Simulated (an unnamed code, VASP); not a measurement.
**Two plane-wave programs on AgWCl3**

```
Ag W Cl
1.0
     4.59333    0.00000    0.00000
     0.00000    4.59333    0.00000
     0.00000    0.00000    6.86828
Ag W Cl
1 1 3
Direct
  0.50000 0.50000 0.59703
  0.00000 0.00000 0.30024
  0.50000 0.50000 0.93768
  0.00000 0.50000 0.31252
  0.50000 0.00000 0.31252
```

Alike in both runs: functional r2SCAN; k mesh 8 × 8 × 6; occupations gaussian, width 0.1 eV; no spin polarisation.

The unnamed code relaxed the structure, and its values are those at the end. VASP's run is a single point on that final structure, the one shown.

```csv
,VASP,unnamed code
version,VASP 6.6.1,unnamed code
potentials or method,"VASP PAW PBE potentials, release 64 (Ag, W_sv, Cl)","scalar-relativistic, plane waves, PAW"
plane-wave cutoff (eV),520,500
valence electrons in the cell,46,54
```

VASP gave:

```
gap on the k mesh at the Fermi level (eV) : none
pressure (GPa)                            : 0.0
rms of the force components (eV/Å)        : 0.014
```

**Question.** What did the unnamed code give for the same quantities?

**Answer.** gap on the k mesh at the Fermi level (eV): none; pressure (GPa): 0.0; rms of the force components (eV/Å): 0.001.

VASP's potentials were made for PBE, not for r2SCAN. A gap of «none» marks a metal or a gap that the smearing closes. VASP's potentials hold 46 valence electrons a cell and the unnamed code's 54, so a difference there can come from the potentials and not from the codes.

Neither program's run includes spin-orbit coupling.

Run times:

|  | unnamed code | VASP |
| --- | --- | --- |
| wall time | 5.9 min | not given |
| run on | 1 thread | 1 core |
| processor | Arm Neoverse V2 | Intel Xeon 8259CL |
| launch command | `dft run input.yaml --threads 1 --pin off --max-ram 2560MiB --backend cpu --events-out ev --progress --plain --runs-dir out` | `mpirun -np 1 vasp_std > vasp.out` |

Each run was timed once on a host shared with other jobs, which can slow it. The unnamed code's time covers its whole relaxation, of 6 steps. The unnamed code was a development build.
